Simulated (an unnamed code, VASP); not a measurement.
**RbVSe3 in VASP and in the unnamed code**

```
Rb V Se
1.0
     4.73038    0.00000    0.00000
     0.00000    4.73038    0.00000
     0.00000    0.00000    6.45253
Rb V Se
1 1 3
Cartesian
  0.0000 0.0000 6.6263
  2.3652 2.3652 3.7266
  2.3652 2.3652 5.9465
  0.0000 2.3652 3.0132
  2.3652 0.0000 3.0132
```

Alike in both runs: functional PBE; k mesh 8 × 8 × 6; occupations gaussian, width 0.1 eV; no spin polarisation.

The unnamed code relaxed the structure, and its values are those at the end. VASP's run is a single point on that final structure, the one shown.

|  | VASP | unnamed code |
| --- | --- | --- |
| version | VASP 6.6.1 | unnamed code |
| potentials or method | VASP PAW PBE potentials, release 64 (Rb_sv, V_sv, Se) | scalar-relativistic, plane waves, PAW |
| plane-wave cutoff (eV) | 520 | 420 |
| valence electrons in the cell | 40 | 70 |

VASP gave:

```
gap on the k mesh at the Fermi level (eV) : none
pressure (GPa)                            : 0.1
rms of the force components (eV/Å)        : 0.008
```

**Question.** Which values does the unnamed code return?

**Answer.** gap on the k mesh at the Fermi level (eV): none; pressure (GPa): 0.0; rms of the force components (eV/Å): 0.001.

A gap of «none» marks a metal or a gap that the smearing closes. The functional is the same, so the differences come from potentials, cutoffs and numerics. VASP's potentials hold 40 valence electrons a cell and the unnamed code's 70, so a difference there can come from the potentials and not from the codes.

How long it took:

- unnamed code: 6.4 min of wall time on 1 thread of an Arm Neoverse V1, started by `dft run input.yaml --threads 1 --pin off --max-ram 2560MiB --backend cpu --events-out ev --progress --plain --runs-dir out`.

Each run was timed once on a host shared with other jobs, which can slow it. The unnamed code's time covers its whole relaxation, of 9 steps. The unnamed code was a development build. These times show the scale of the cost.
